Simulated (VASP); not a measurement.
Input of a VASP 6.6.1 run:

Contents of INCAR:

```
SYSTEM = NaB
  PREC = Accurate
  ENCUT = 500
  EDIFF = 1E-6
  ISMEAR = 1
  SIGMA = 0.1
  LREAL = .False.
  LASPH = .True.
  NELM = 120
  ALGO = Normal
  ISIF = 2
  LWAVE = .False.
  LCHARG = .False.
  GGA = CA
  NBANDS = 12
  GGA_COMPAT = .False.
```

The input KPOINTS:

```
Automatic mesh
0
Gamma
  7 7 7
  0 0 0
```

POSCAR

```
NaB
1.0
    0.0000000000      2.6150212657      2.6150212657
    2.6150212657      0.0000000000      2.6150212657
    2.6150212657      2.6150212657      0.0000000000
Na B
1 1
Direct
    0.0000000000      0.0000000000      0.0000000000
    0.5000000000      0.5000000000      0.5000000000
```

Potentials or basis: VASP PAW LDA potentials, release 64 (Na_pv, B).

The run is started by

```sh
$ cat potpaw_LDA.64/Na_pv/POTCAR potpaw_LDA.64/B/POTCAR > POTCAR
$ mpirun -np 1 vasp_std > vasp.out
```

**Question.** Estimate the pressure.

**Answer.** -0.5 GPa.

**Question.** Predict the band gap on the k mesh.

**Answer.** Zero (bands 5 and 6 overlap by 3.15 eV).

Timing: the LDA single point behind this (2 atoms in its input) took 7.9 s on one MPI rank of Intel Xeon 8481C. The host was shared with other jobs.
